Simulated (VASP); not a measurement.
# TiPtF6 (P1) in VASP: single point with PBEsol

Aim: the single point of TiPtF6 with PBEsol.

Everything below comes from runs of VASP 6.6.1. Logs are shortened: lines on timing, memory, paths and dates and some standing lists are left out, and cuts for length are marked.

## 1. The cell of the first run

The typed cell holds 8 atoms: a = 5.811 Å, b = 5.811 Å, c = 4.749 Å, α = 103.89°, β = 103.88°, γ = 56.14°.

## 2. Single point, PBEsol

Input file INCAR:

```
SYSTEM = TiPtF6
PREC = Accurate
ENCUT = 700
EDIFF = 1E-6
ISMEAR = -1
SIGMA = 0.05
LREAL = .FALSE.
LASPH = .TRUE.
NELM = 120
ALGO = Normal
ISIF = 2
LWAVE = .FALSE.
LCHARG = .FALSE.
GGA = PS
NBANDS = 46
GGA_COMPAT = .FALSE.
```

Input file KPOINTS:

```
Automatic mesh
0
G
  4 4 4
  0 0 0
```

Input file POSCAR:

```
TiPtF6
1.0
    2.7377711808      3.3802381815      3.8527686832
   -2.7311868220      3.3788818012      3.8587912578
    0.0038137126     -4.2881925104      2.0410669134
Ti Pt F
1 1 6
Direct
    0.5084000907      0.4965107679      0.4885972032
    0.0083171396     -0.0035835215     -0.0113717849
    0.8346025029      0.3196463038      0.2896996744
    0.3313565142      0.8227092362      0.2899009451
    0.3547016745      0.3420278864      1.2012310505
    0.1821860843      0.6733170230      0.6874595897
    0.6854604210      0.1700926748      0.6873088864
    0.6626556374      0.6500899097     -0.2235450844
```

Potentials or basis: VASP PAW PBE potentials, release 64 (Ti_sv, Pt_sv_GW, F).

Run with:

```bash
$ cat potpaw_PBE.64/Ti_sv/POTCAR potpaw_PBE.64/Pt_sv_GW/POTCAR potpaw_PBE.64/F/POTCAR > POTCAR
$ mpirun -np 1 vasp_std > vasp.out
```

OUTCAR:

```text
SYSTEM = TiPtF6
   PREC = Accurate
   ENCUT = 700
   EDIFF = 1E-6
   ISMEAR = -1
   LREAL = .FALSE.
   LASPH = .TRUE.
   NELM = 120
   ISIF = 2
   GGA = PS

 ion  position               nearest neighbor table
   1  0.508  0.497  0.489-   5 1.79   8 1.79   4 1.94   6 1.94   3 1.94   7 1.94
   2  0.008  0.996  0.989-   7 1.97   3 1.97   6 1.97   4 1.97
   3  0.835  0.320  0.290-   1 1.94   2 1.97
   4  0.331  0.823  0.290-   1 1.94   2 1.97
   5  0.355  0.342  0.201-   1 1.79
   6  0.182  0.673  0.687-   1 1.94   2 1.97
   7  0.685  0.170  0.687-   1 1.94   2 1.97
   8  0.663  0.650  0.776-   1 1.79

  LATTYP: Found a triclinic cell.
 ALAT       =     5.8108943937
 B/A-ratio  =     0.9411565788
 C/A-ratio  =     0.8172863254
 COS(alpha) =     0.0001058074
 COS(beta)  =     0.2400147114
 COS(gamma) =     0.4705982067

  Lattice vectors:

 A1 = (   2.7311868220,  -3.3788818012,  -3.8587912578)
 A2 = (   5.4689580028,   0.0013563803,  -0.0060225746)
 A3 = (   0.0038137126,  -4.2881925104,   2.0410669134)

Analysis of symmetry for initial positions (statically):
=====================================================================
 Subroutine PRICEL returns:
 Original cell was already a primitive cell.

 Routine SETGRP: Setting up the symmetry group for a
 triclinic supercell.

 Subroutine GETGRP returns: Found  1 space group operations
 (whereof  1 operations were pure point group operations)
 out of a pool of  2 trial point group operations.

The static configuration has the point symmetry C_1 .

Analysis of symmetry for dynamics (positions and initial velocities):
=====================================================================
 Subroutine PRICEL returns:
 Original cell was already a primitive cell.

 Routine SETGRP: Setting up the symmetry group for a
 triclinic supercell.

 Subroutine GETGRP returns: Found  1 space group operations
 (whereof  1 operations were pure point group operations)
 out of a pool of  2 trial point group operations.

The dynamic configuration has the point symmetry C_1 .

 Subroutine INISYM returns: Found  1 space group operations
 (whereof  1 operations are pure point group operations),
 and found     1 'primitive' translations

----------------------------------------------------------------------------------------

                                     Primitive cell

  volume of cell :     128.1501

  direct lattice vectors                    reciprocal lattice vectors
     2.737771181  3.380238182  3.852768683     0.182939904  0.043614887  0.091291153
    -2.731186822  3.378881801  3.858791258    -0.182759978  0.043490263  0.091712631
     0.003813713 -4.288192510  2.041066913     0.000199637 -0.164550176  0.144226729

  length of vectors
     5.810785466  5.810894394  4.749164526     0.209053441  0.209054584  0.218810763

  position of ions in fractional coordinates (direct lattice)
     0.508400091  0.496510768  0.488597203
     0.008317140  0.996416479  0.988628215
     0.834602503  0.319646304  0.289699674
     0.331356514  0.822709236  0.289900945
     0.354701674  0.342027886  0.201231050
     0.182186084  0.673317023  0.687459590
     0.685460421  0.170092675  0.687308886
     0.662655637  0.650089910  0.776454916

  ion indices of the primitive-cell ions
   primitive index   ion index
                 1           1
                 2           2
                 3           3
                 4           4
                 5           5
                 6           6
                 7           7
                 8           8

----------------------------------------------------------------------------------------

 KPOINTS: Automatic mesh

Automatic generation of k-mesh.
 Grid dimensions read from file:
 generate k-points for:    4    4    4

 Generating k-lattice:

  Cartesian coordinates                     Fractional coordinates (reciprocal lattice)
     0.045734976  0.010903722  0.022822788     0.250000000  0.000000000  0.000000000
    -0.045689994  0.010872566  0.022928158    -0.000000000  0.250000000  0.000000000
     0.000049909 -0.041137544  0.036056682     0.000000000  0.000000000  0.250000000

  Length of vectors
     0.052263360  0.052263646  0.054702691

  Shift w.r.t. Gamma in fractional coordinates (k-lattice)
     0.000000000  0.000000000  0.000000000

 Subroutine IBZKPT returns following result:
 ===========================================

 Found     36 irreducible k-points:

 Following reciprocal coordinates:
            Coordinates               Weight
  0.000000  0.000000  0.000000      1.000000
  0.250000  0.000000  0.000000      2.000000
  0.500000  0.000000  0.000000      1.000000
 -0.000000  0.250000  0.000000      2.000000
  0.250000  0.250000  0.000000      2.000000
  0.500000  0.250000  0.000000      2.000000
[... 16 lines left out ...]
  0.000000 -0.250000  0.250000      2.000000
  0.250000 -0.250000  0.250000      2.000000
 [... further k-points ...]
   k-points           NKPTS =     36   k-points in BZ     NKDIM =     36   number of bands    NBANDS=     46
   number of dos      NEDOS =    301   number of ions     NIONS =      8
   total plane-waves  NPLWV = 105000
   dimension x,y,z NGX =    50 NGY =   50 NGZ =   42
   dimension x,y,z NGXF=   100 NGYF=  100 NGZF=   84
   ions per type =               1   1   6
   NGX,Y,Z   is equivalent  to a cutoff of  14.30, 14.30, 14.70 a.u.
   NGXF,Y,Z  is equivalent  to a cutoff of  28.61, 28.61, 29.40 a.u.
 SYSTEM =  TiPtF6
   PREC   = accura    normal or accurate (medium, high low for compatibility)
   ISTART =      0    job   : 0-new  1-cont  2-samecut
   ICHARG =      2    charge: 1-file 2-atom 10-const
   ISPIN  =      1    spin polarized calculation?
   LNONCOLLINEAR =      F non collinear calculations
   LSORBIT =      F    spin-orbit coupling
   LASPH  =      T    aspherical Exc in radial PAW
   ENCUT  =  700.0 eV  51.45 Ry    7.17 a.u.  12.54 12.54 10.25*2*pi/ulx,y,z
   NELM   =    120;   NELMIN=  2; NELMDL= -5     # of ELM steps
   EDIFF  = 0.1E-05   stopping-criterion for ELM
   LREAL  =      F    real-space projection
[... 7 lines left out ...]
   TEBEG  =    0.0;   TEEND  =   0.0 temperature during run
   PSTRESS=    0.0 pullay stress
   NELECT =      72.0000    total number of electrons
   NUPDOWN=      -1.0000    fix difference up-down
   EMIN   =  10.00;   EMAX   =-10.00  energy-range for DOS
   EFERMI =   0.00;   METHOD = LEGACY
   ISMEAR =    -1;   SIGMA  =   0.05  broadening in eV -4-tet -1-fermi 0-gaus
   EFERMI_NEDOS =   21; number of points for ismear=-14 and -15
   IALGO  =     38    algorithm
   IMIX   =      4    mixing-type and parameters
     AMIX     =   0.40;   BMIX     =  1.00
     AMIX_MAG =   1.60;   BMIX_MAG =  1.00
  volume/ion in A,a.u.               =      16.02       108.10
  Fermi-wavevector in a.u.,A,eV,Ry     =   1.350867  2.552769 24.828490  1.824843
  Thomas-Fermi vector in A             =   2.478336
   LORBIT       =      0    0 simple, 1 ext, 2 COOP (PROOUT), +10 PAW based schemes
   GGA     = PS    functional components
   LHFCALC =     F    Hartree Fock is set to
   AEXX    =    0.0000 exact exchange contribution
   IVDW    =     0    specifies the selected vdW correction
   LEPSILON=     F    determine dielectric tensor
   LRPA    =     F    only Hartree local field effects (RPA)
 non-spin polarized calculation
  energy-cutoff  :      700.00
  volume of cell :      128.15
 maximum number of plane-waves:      5402
   NGX = 25   NGY = 25   NGZ = 21

 number of electron      71.9999998 magnetization

 Free energy of the ion-electron system (eV)
  ---------------------------------------------------
  ext. energy  EPLUGINS =         0.00000000
  ---------------------------------------------------
  free energy    TOTEN  =       -45.95521456 eV

  energy without entropy =      -45.95521439  energy(sigma->0) =      -45.95521448

 E-fermi :   0.5386     XC(G=0):  -8.7520

 val. band max:       -0.2404968256   @ k =  -0.2500   0.2500   0.5000
 cond. band min:       1.2676089263   @ k =  -0.2500   0.2500   0.5000
 fundamental gap:      1.5081057519
 Fermi energy:         0.5386377851

 k-point     1 :       0.0000    0.0000    0.0000
  band No.  band energies     occupation
      1     -97.7064      2.00000
      2     -57.9804      2.00000
      3     -52.3123      2.00000
      4     -52.2593      2.00000
      5     -50.9024      2.00000
      6     -34.5079      2.00000
[... 38 lines left out ...]
     45       9.9088      0.00000
     46      10.5264      0.00000

 k-point     2 :       0.2500    0.0000    0.0000
  band No.  band energies     occupation
      1     -97.7064      2.00000
      2     -57.9804      2.00000
      3     -52.3123      2.00000
      4     -52.2593      2.00000
      5     -50.9024      2.00000
      6     -34.5079      2.00000
[... 38 lines left out ...]
     45       8.8508      0.00000
     46      10.2620      0.00000

 k-point     3 :       0.5000    0.0000    0.0000
  band No.  band energies     occupation
      1     -97.7064      2.00000
      2     -57.9804      2.00000
      3     -52.3123      2.00000
      4     -52.2593      2.00000
      5     -50.9024      2.00000
      6     -34.5080      2.00000
[... 38 lines left out ...]
     45       8.5027      0.00000
     46       9.8394      0.00000

 k-point     4 :      -0.0000    0.2500    0.0000
  band No.  band energies     occupation
      1     -97.7064      2.00000
      2     -57.9804      2.00000
      3     -52.3123      2.00000
      4     -52.2593      2.00000
      5     -50.9024      2.00000
      6     -34.5079      2.00000
[... 920 lines left out ...]
     45       8.9169      0.00000
     46       9.9547      0.00000

 k-point    23 :       0.0000   -0.2500    0.2500
  band No.  band energies     occupation
      1     -97.7064      2.00000
      2     -57.9804      2.00000
      3     -52.3123      2.00000
      4     -52.2593      2.00000
      5     -50.9025      2.00000
      6     -34.5078      2.00000
[... 38 lines left out ...]
     45       9.2230      0.00000
     46       9.8678      0.00000

 k-point    24 :       0.2500   -0.2500    0.2500
  band No.  band energies     occupation
      1     -97.7064      2.00000
      2     -57.9804      2.00000
      3     -52.3123      2.00000
      4     -52.2593      2.00000
      5     -50.9025      2.00000
      6     -34.5079      2.00000
[... 38 lines left out ...]
     45       8.2087      0.00000
     46       9.7169      0.00000

 [... further k-points ...]
[... 5 lines left out ...]
  --------------------------------------------------------------------------------------
  -------------------------------------------------------------------------------------
  Total        0.0934939     -0.0131240      0.3185748     -0.0000889     -0.1454226      0.0007973
  in kB        1.1688938     -0.1640811      3.9829334     -0.0011116     -1.8181241      0.0099683
  external PRESSURE =       1.6625820 kB  Pullay stress =       0.0000000 kB

 VOLUME and BASIS-vectors are now :
 -----------------------------------------------------------------------------
  energy-cutoff  :      700.00
  volume of cell :      128.15
      direct lattice vectors                 reciprocal lattice vectors
     2.737771181  3.380238182  3.852768683     0.182939904  0.043614887  0.091291153
    -2.731186822  3.378881801  3.858791258    -0.182759978  0.043490263  0.091712631
     0.003813713 -4.288192510  2.041066913     0.000199637 -0.164550176  0.144226729

 POSITION                                       TOTAL-FORCE (eV/Angst)
 -----------------------------------------------------------------------------------
      0.03768      1.30097      4.87194         0.002594     -0.003117     -0.000448
     -2.69486     -0.84454      5.89486         0.000826      0.004986      0.003734
      1.41304      2.65891      5.04028         0.014895      0.019930      0.018092
     -1.33869      2.65675      5.04301        -0.015744      0.020907      0.018182
      0.03772      1.49173      3.09712        -0.001109      0.022555     -0.177807
     -1.33755     -0.05707      4.70326        -0.014845     -0.022440     -0.019348
      1.41470     -0.05557      4.70012         0.013725     -0.021769     -0.019788
      0.04164      1.10692      6.64642        -0.000341     -0.021051      0.177384
 -----------------------------------------------------------------------------------
    total drift:                                0.000053     -0.000138     -0.000056

  FREE ENERGIE OF THE ION-ELECTRON SYSTEM (eV)
  ---------------------------------------------------
  free  energy   TOTEN  =       -45.9552145609 eV

  energy  without entropy=      -45.9552143940  energy(sigma->0) =      -45.95521448
```

Run time: 5.9 min. Hardware: 1 thread of Intel Xeon Platinum 8259CL at 2.50GHz (Skylake/Cascade Lake), shared host; peak memory 0.5 GiB.

What came out:

* Free energy: -45.9552 eV
* Pressure: 0.2 GPa
* Largest force: 0.179 eV/Å
* Band gap on the k mesh: 1.51 eV

Forces on the atoms (eV/Å):
```
Ti   0.003 -0.003  0.000
Pt   0.001  0.005  0.004
F    0.015  0.020  0.018
F   -0.016  0.021  0.018
F   -0.001  0.023 -0.178
F   -0.015 -0.022 -0.019
F    0.014 -0.022 -0.020
F    0.000 -0.021  0.177
```

Levels at points of the mesh, in eV from the valence-band top:
| k point | band 34 | band 35 | band 36 | band 37 | band 38 | band 39 |
| --- | --- | --- | --- | --- | --- | --- |
| (0.00, 0.00, 0.00) | -0.42 | -0.35 | -0.16 | 1.53 | 2.02 | 2.42 |
| (0.50, 0.00, 0.00) | -0.24 | -0.20 | -0.05 | 1.85 | 2.34 | 2.44 |
| (0.00, 0.50, 0.00) | -0.24 | -0.21 | -0.05 | 1.85 | 2.34 | 2.44 |
| (0.50, 0.50, 0.00) | -0.38 | -0.35 | -0.07 | 1.54 | 2.01 | 2.39 |
| (0.00, 0.00, 0.50) | -0.23 | -0.23 | -0.10 | 1.77 | 2.42 | 2.47 |
| (0.50, 0.00, 0.50) | -0.43 | -0.32 | -0.02 | 1.51 | 2.07 | 2.40 |
| (0.00, 0.50, 0.50) | -0.43 | -0.32 | -0.02 | 1.51 | 2.07 | 2.40 |
| (0.50, 0.50, 0.50) | -0.24 | -0.23 | -0.05 | 1.77 | 2.45 | 2.48 |

Caveat: the PAW data sets were made with another functional, which shifts forces and pressure a little; spin-orbit coupling is left out, which moves the levels of the heavy elements.
